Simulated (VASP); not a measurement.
# Zr (Im-3m) in VASP: a series of runs

Runs on Zr. Level: r2SCAN. Tasks: single point.

All numbers are computed with VASP 6.6.1; they aren't measurements. Logs are shortened: lines on timing, memory, paths and dates and some standing lists are left out, and cuts for length are marked.

## (1) The cell of the first run

It takes space group Im-3m (No. 229, cubic). Conventional cell: a = 3.458 Å, b = 3.458 Å, c = 3.458 Å, α = 90.00°, β = 90.00°, γ = 90.00°. Within 3.9 Å of Zr (site symmetry m-3m) lie 14 Zr at 2.99 to 3.46 Å.

## (2) Single point, r2SCAN

Input file POSCAR:

```
Zr
1.0
   -1.7287789202      1.7287789202      1.7287789202
    1.7287789202     -1.7287789202      1.7287789202
    1.7287789202      1.7287789202     -1.7287789202
Zr
1
Direct
    0.0000000000      0.0000000000      0.0000000000
```

Input file INCAR.step1:

```
PREC = Accurate
ENCUT = 520
ISMEAR = 0
SIGMA = 0.1
LREAL = F
LASPH = T
NELM = 100
NBANDS = 12
GGA = PE
ALGO = Normal
EDIFF = 1E-4
LWAVE = T
LCHARG = F
```

Input file INCAR.step2:

```
PREC = Accurate
ENCUT = 520
EDIFF = 1E-7
ISMEAR = 0
SIGMA = 0.1
LREAL = F
LASPH = T
NELM = 100
ALGO = Normal
ISIF = 2
LWAVE = F
LCHARG = F
METAGGA = R2SCAN
LMIXTAU = T
NBANDS = 12
ISTART = 1
```

Input file KPOINTS:

```
regular mesh
0
Gamma
  8 8 8
```

Potentials or basis: VASP PAW PBE potentials, release 64 (Zr_sv).

Run with:

```sh
$ cat potpaw_PBE.64/Zr_sv/POTCAR > POTCAR
$ cp INCAR.step1 INCAR
$ mpirun -np 1 vasp_std > vasp.out
$ cp INCAR.step2 INCAR
$ mpirun -np 1 vasp_std > vasp.out
```

OUTCAR:

```text
PREC = Accurate
   ENCUT = 520
   EDIFF = 1E-7
   ISMEAR = 0
   LREAL = F
   LASPH = T
   NELM = 100
   ISIF = 2
   METAGGA = R2SCAN
   ISTART = 1

 ion  position               nearest neighbor table
   1  0.000  0.000  0.000-

  LATTYP: Found a body centered cubic cell.
 ALAT       =     3.4575578404

  Lattice vectors:

 A1 = (  -1.7287789202,   1.7287789202,   1.7287789202)
 A2 = (   1.7287789202,  -1.7287789202,   1.7287789202)
 A3 = (   1.7287789202,   1.7287789202,  -1.7287789202)

Analysis of symmetry for initial positions (statically):
=====================================================================
 Subroutine PRICEL returns:
 Original cell was already a primitive cell.

 Routine SETGRP: Setting up the symmetry group for a
 body centered cubic supercell.

 Subroutine GETGRP returns: Found 48 space group operations
 (whereof 48 operations were pure point group operations)
 out of a pool of 48 trial point group operations.

The static configuration has the point symmetry O_h .

Analysis of symmetry for dynamics (positions and initial velocities):
=====================================================================
 Subroutine PRICEL returns:
 Original cell was already a primitive cell.

 Routine SETGRP: Setting up the symmetry group for a
 body centered cubic supercell.

 Subroutine GETGRP returns: Found 48 space group operations
 (whereof 48 operations were pure point group operations)
 out of a pool of 48 trial point group operations.

The dynamic configuration has the point symmetry O_h .

 Subroutine INISYM returns: Found 48 space group operations
 (whereof 48 operations are pure point group operations),
 and found     1 'primitive' translations

----------------------------------------------------------------------------------------

                                     Primitive cell

  volume of cell :      20.6670

  direct lattice vectors                    reciprocal lattice vectors
    -1.728778920  1.728778920  1.728778920     0.000000000  0.289221481  0.289221481
     1.728778920 -1.728778920  1.728778920     0.289221481  0.000000000  0.289221481
     1.728778920  1.728778920 -1.728778920     0.289221481  0.289221481  0.000000000

  length of vectors
     2.994332925  2.994332925  2.994332925     0.409020941  0.409020941  0.409020941

  position of ions in fractional coordinates (direct lattice)
     0.000000000  0.000000000  0.000000000

  ion indices of the primitive-cell ions
   primitive index   ion index
                 1           1

----------------------------------------------------------------------------------------

 KPOINTS: regular mesh

Automatic generation of k-mesh.
 Grid dimensions read from file:
 generate k-points for:    8    8    8

 Generating k-lattice:

  Cartesian coordinates                     Fractional coordinates (reciprocal lattice)
     0.000000000  0.036152685  0.036152685     0.125000000  0.000000000  0.000000000
     0.036152685  0.000000000  0.036152685     0.000000000  0.125000000  0.000000000
     0.036152685  0.036152685  0.000000000     0.000000000  0.000000000  0.125000000

  Length of vectors
     0.051127618  0.051127618  0.051127618

  Shift w.r.t. Gamma in fractional coordinates (k-lattice)
     0.000000000  0.000000000  0.000000000

 Subroutine IBZKPT returns following result:
 ===========================================

 Found     29 irreducible k-points:

 Following reciprocal coordinates:
            Coordinates               Weight
  0.000000  0.000000  0.000000      1.000000
  0.125000  0.000000  0.000000     12.000000
  0.250000  0.000000  0.000000     12.000000
  0.375000  0.000000  0.000000     12.000000
  0.500000  0.000000  0.000000      6.000000
  0.125000  0.125000  0.000000     24.000000
[... 16 lines left out ...]
 -0.250000  0.250000  0.250000      6.000000
 -0.375000  0.375000  0.250000     24.000000
 [... further k-points ...]
   k-points           NKPTS =     29   k-points in BZ     NKDIM =     29   number of bands    NBANDS=     12
   number of dos      NEDOS =    301   number of ions     NIONS =      1
   total plane-waves  NPLWV =  13824
   dimension x,y,z NGX =    24 NGY =   24 NGZ =   24
   dimension x,y,z NGXF=    48 NGYF=   48 NGZF=   48
   ions per type =               1
   NGX,Y,Z   is equivalent  to a cutoff of  13.32, 13.32, 13.32 a.u.
   NGXF,Y,Z  is equivalent  to a cutoff of  26.65, 26.65, 26.65 a.u.
 SYSTEM =  unknown system
   PREC   = accura    normal or accurate (medium, high low for compatibility)
   ISTART =      1    job   : 0-new  1-cont  2-samecut
   ICHARG =      0    charge: 1-file 2-atom 10-const
   ISPIN  =      1    spin polarized calculation?
   LNONCOLLINEAR =      F non collinear calculations
   LSORBIT =      F    spin-orbit coupling
   LASPH  =      T    aspherical Exc in radial PAW
   ENCUT  =  520.0 eV  38.22 Ry    6.18 a.u.   5.57  5.57  5.57*2*pi/ulx,y,z
   NELM   =    100;   NELMIN=  2; NELMDL=  0     # of ELM steps
   EDIFF  = 0.1E-06   stopping-criterion for ELM
   LREAL  =      F    real-space projection
   EDIFFG = 0.1E-05   stopping-criterion for IOM
   NSW    =      0    number of steps for IOM
   IBRION =     -1    ionic relax: 0-MD 1-quasi-New 2-CG
   NFREE  =      0    steps in history (QN), initial steepest desc. (CG)
   ISIF   =      2    stress and relaxation
   ISYM   =      2    0-nonsym 1-usesym 2-fastsym
   POTIM  = 0.5000    time-step for ionic-motion
   TEBEG  =    0.0;   TEEND  =   0.0 temperature during run
   PSTRESS=    0.0 pullay stress
   NELECT =      12.0000    total number of electrons
   NUPDOWN=      -1.0000    fix difference up-down
   EMIN   =  10.00;   EMAX   =-10.00  energy-range for DOS
   EFERMI =   0.00;   METHOD = LEGACY
   ISMEAR =     0;   SIGMA  =   0.10  broadening in eV -4-tet -1-fermi 0-gaus
   EFERMI_NEDOS =   21; number of points for ismear=-14 and -15
   IALGO  =     38    algorithm
   IMIX   =      4    mixing-type and parameters
     AMIX     =   0.40;   BMIX     =  1.00
     AMIX_MAG =   1.60;   BMIX_MAG =  1.00
  volume/ion in A,a.u.               =      20.67       139.47
  Fermi-wavevector in a.u.,A,eV,Ry     =   1.365764  2.580920 25.379116  1.865312
  Thomas-Fermi vector in A             =   2.491964
   LORBIT       =      0    0 simple, 1 ext, 2 COOP (PROOUT), +10 PAW based schemes
   METAGGA = R2SCAN    functional components
   LHFCALC =     F    Hartree Fock is set to
   AEXX    =    0.0000 exact exchange contribution
   IVDW    =     0    specifies the selected vdW correction
   LEPSILON=     F    determine dielectric tensor
   LRPA    =     F    only Hartree local field effects (RPA)
 non-spin polarized calculation
 Gauss-broadening in eV      SIGMA  =   0.10
  energy-cutoff  :      520.00
  volume of cell :       20.67
 maximum number of plane-waves:       586
 NGX is ok and might be reduce to    24
   NGX = 11   NGY = 11   NGZ = 11

 number of electron      12.0000000 magnetization

 Free energy of the ion-electron system (eV)
  ---------------------------------------------------
  ext. energy  EPLUGINS =         0.00000000
  ---------------------------------------------------
  free energy    TOTEN  =       -22.54639777 eV

  energy without entropy =      -22.53446408  energy(sigma->0) =      -22.54043092

 E-fermi :  10.1572     XC(G=0): -12.5822

 val. band max:       10.1360251049   @ k =  -0.3750   0.3750   0.1250
 cond. band min:      10.1946990856   @ k =  -0.3750   0.3750   0.1250
 fundamental gap:      0.0586739807
 Fermi energy:        10.1572434198

 k-point     1 :       0.0000    0.0000    0.0000
  band No.  band energies     occupation
      1     -39.8643      2.00000
      2     -16.4492      2.00000
      3     -16.4492      2.00000
      4     -16.4492      2.00000
      5       4.2534      2.00000
      6      11.4719      0.00000
      7      11.4719      0.00000
      8      11.4719      0.00000
      9      14.3495      0.00000
     10      14.3495      0.00000
     11      23.4351      0.00000
     12      23.4351      0.00000

 k-point     2 :       0.1250    0.0000    0.0000
  band No.  band energies     occupation
      1     -39.8264      2.00000
      2     -16.6821      2.00000
      3     -16.5171      2.00000
      4     -16.4518      2.00000
      5       4.8702      2.00000
      6      11.0510      0.00000
      7      11.2559      0.00000
      8      12.0821      0.00000
      9      13.8271      0.00000
     10      14.3423      0.00000
     11      23.9492      0.00000
     12      24.5587      0.00000

 k-point     3 :       0.2500    0.0000    0.0000
  band No.  band energies     occupation
      1     -39.7337      2.00000
      2     -17.2166      2.00000
      3     -16.6773      2.00000
      4     -16.4584      2.00000
      5       6.2480      2.00000
      6      10.2050      0.49961
      7      10.5848      0.00000
      8      13.7992      0.00000
      9      13.8429      0.00000
     10      14.4846      0.00000
     11      23.8340      0.00000
     12      25.8777      0.00000

 k-point     4 :       0.3750    0.0000    0.0000
  band No.  band energies     occupation
      1     -39.6391      2.00000
      2     -17.7181      2.00000
      3     -16.8327      2.00000
      4     -16.4652      2.00000
      5       6.8942      2.00000
      6       9.5139      2.00000
      7      11.1678      0.00000
      8      14.3642      0.00000
      9      14.9094      0.00000
     10      16.1806      0.00000
     11      21.9589      0.00000
     12      23.8425      0.00000

 k-point     5 :       0.5000    0.0000    0.0000
  band No.  band energies     occupation
      1     -39.5994      2.00000
      2     -17.9176      2.00000
      3     -16.8957      2.00000
      4     -16.4681      2.00000
      5       6.8247      2.00000
      6       9.2590      2.00000
      7      12.2022      0.00000
      8      14.4542      0.00000
      9      15.2235      0.00000
     10      17.6690      0.00000
     11      20.9679      0.00000
     12      22.7229      0.00000
[... 228 lines left out ...]
      1     -39.5317      2.00000
      2     -17.4991      2.00000
      3     -17.4991      2.00000
      4     -16.7199      2.00000
      5       8.9435      2.00000
      6       8.9435      2.00000
      7       9.4912      2.00000
      8      14.8042      0.00000
      9      14.8042      0.00000
     10      20.7300      0.00000
     11      21.7270      0.00000
     12      21.7270      0.00000

 k-point    22 :       0.2500    0.2500    0.2500
  band No.  band energies     occupation
      1     -39.5772      2.00000
      2     -17.1996      2.00000
      3     -17.1996      2.00000
      4     -17.1996      2.00000
      5       9.5362      2.00000
      6       9.5362      2.00000
      7       9.5362      2.00000
      8      15.3863      0.00000
      9      15.3863      0.00000
     10      19.5676      0.00000
     11      22.1907      0.00000
     12      22.1907      0.00000

 k-point    23 :      -0.2500    0.2500    0.2500
  band No.  band energies     occupation
      1     -39.6232      2.00000
      2     -17.2514      2.00000
      3     -16.9290      2.00000
      4     -16.9290      2.00000
      5       7.7472      2.00000
      6       9.5465      2.00000
      7      11.8614      0.00000
      8      11.8614      0.00000
      9      13.6301      0.00000
     10      15.7313      0.00000
     11      24.1321      0.00000
     12      28.0977      0.00000

 k-point    24 :      -0.3750    0.3750    0.2500
  band No.  band energies     occupation
      1     -39.5436      2.00000
      2     -17.5337      2.00000
      3     -17.0996      2.00000
      4     -16.9782      2.00000
      5       8.1125      2.00000
      6       8.6477      2.00000
      7      11.8635      0.00000
      8      12.5556      0.00000
      9      15.6091      0.00000
     10      16.4005      0.00000
     11      23.9139      0.00000
     12      25.7226      0.00000

 [... further k-points ...]

------------------------ aborting loop because EDIFF is reached ----------------------------------------

  FORCE on cell =-STRESS in cart. coord.  units (eV):
  Direction    XX          YY          ZZ          XY          YZ          ZX
  --------------------------------------------------------------------------------------
  -------------------------------------------------------------------------------------
  Total        1.5569039      1.5569039      1.5569039     -0.0000000     -0.0000000     -0.0000000
  in kB      120.6963217    120.6963217    120.6963217     -0.0000000     -0.0000000     -0.0000000
  external PRESSURE =     120.6963217 kB  Pullay stress =       0.0000000 kB

 VOLUME and BASIS-vectors are now :
 -----------------------------------------------------------------------------
  energy-cutoff  :      520.00
  volume of cell :       20.67
      direct lattice vectors                 reciprocal lattice vectors
    -1.728778920  1.728778920  1.728778920     0.000000000  0.289221481  0.289221481
     1.728778920 -1.728778920  1.728778920     0.289221481  0.000000000  0.289221481
     1.728778920  1.728778920 -1.728778920     0.289221481  0.289221481  0.000000000

 POSITION                                       TOTAL-FORCE (eV/Angst)
 -----------------------------------------------------------------------------------
      0.00000      0.00000      0.00000        -0.000000      0.000000     -0.000000
 -----------------------------------------------------------------------------------
    total drift:                                0.000000      0.000000      0.000000

  FREE ENERGIE OF THE ION-ELECTRON SYSTEM (eV)
  ---------------------------------------------------
  free  energy   TOTEN  =       -22.5463977674 eV

  energy  without entropy=      -22.5344640823  energy(sigma->0) =      -22.54043092
```

Wall time 26 s (1 thread of Intel Xeon Platinum 8559C (Emerald Rapids), shared host); peak memory 0.13 GiB.

Results:

* Free energy: -22.5464 eV
* Pressure: 12.1 GPa
* Band gap on the k mesh: zero (band 6 reaches 11.47 eV, above the bottom of band 7 at 9.49 eV)

Caveat: the PAW data sets were made with another functional, which shifts forces and pressure a little.

## (3) Single point, r2SCAN

This run uses another cell than the first one, of 23.17 Å³/atom, 1.121 times its volume.

Input file POSCAR:

```
Zr
1.0
   -1.7959088180      1.7959088180      1.7959088180
    1.7959088180     -1.7959088180      1.7959088180
    1.7959088180      1.7959088180     -1.7959088180
Zr
1
Direct
    0.0000000000      0.0000000000      0.0000000000
```

Input file INCAR.step1:

```
SYSTEM = Zr
  ALGO = Normal
  EDIFF = 1E-4
  ENCUT = 520
  GGA = PE
  ISMEAR = 0
  LASPH = .TRUE.
  LCHARG = .FALSE.
  LREAL = .FALSE.
  LWAVE = .TRUE.
  NBANDS = 12
  NELM = 60
  PREC = Accurate
  SIGMA = 0.1
```

Input file INCAR.step2:

```
SYSTEM = Zr
  ALGO = Normal
  EDIFF = 1E-7
  ENCUT = 520
  ISIF = 2
  ISMEAR = 0
  ISTART = 1
  LASPH = .TRUE.
  LCHARG = .FALSE.
  LMIXTAU = .TRUE.
  LREAL = .FALSE.
  LWAVE = .FALSE.
  METAGGA = R2SCAN
  NBANDS = 12
  NELM = 60
  PREC = Accurate
  SIGMA = 0.1
```

Input file KPOINTS:

```
k-points
0
G
  8 8 8
  0 0 0
```

Potentials or basis: VASP PAW PBE potentials, release 64 (Zr_sv).

Run with:

```sh
$ cat potpaw_PBE.64/Zr_sv/POTCAR > POTCAR
$ cp INCAR.step1 INCAR
$ mpirun -np 1 vasp_std > vasp.out
$ cp INCAR.step2 INCAR
$ mpirun -np 1 vasp_std > vasp.out
```

Run time: 26 s. Hardware: 1 thread of Intel Xeon Platinum 8559C (Emerald Rapids), shared host; peak memory 0.14 GiB.

Results (log left out):

```yaml
Free_energy: -22.6342 eV
Pressure: -0.2 GPa
Band_gap_on_the_k_mesh: zero (band 6 reaches 10.10 eV, above the bottom of band 7 at 8.20 eV)
```

Levels at points of the mesh, in eV from the Fermi level:
| k point | band 2 | band 3 | band 4 | band 5 | band 6 | band 7 | band 8 | band 9 | band 10 | band 11 |
| --- | --- | --- | --- | --- | --- | --- | --- | --- | --- | --- |
| (0.00, 0.00, 0.00) | -27.00 | -27.00 | -27.00 | -5.72 | 1.31 | 1.31 | 1.31 | 3.85 | 3.85 | 12.94 |
| (0.50, 0.00, 0.00) | -28.02 | -27.31 | -27.01 | -2.93 | -0.61 | 1.50 | 3.88 | 4.56 | 6.63 | 10.43 |
| (0.50, 0.50, 0.50) | -27.69 | -27.69 | -27.69 | -2.73 | -2.73 | 5.94 | 5.94 | 5.94 | 7.83 | 7.83 |

Caveat: the PAW data sets were made with another functional, which shifts forces and pressure a little.
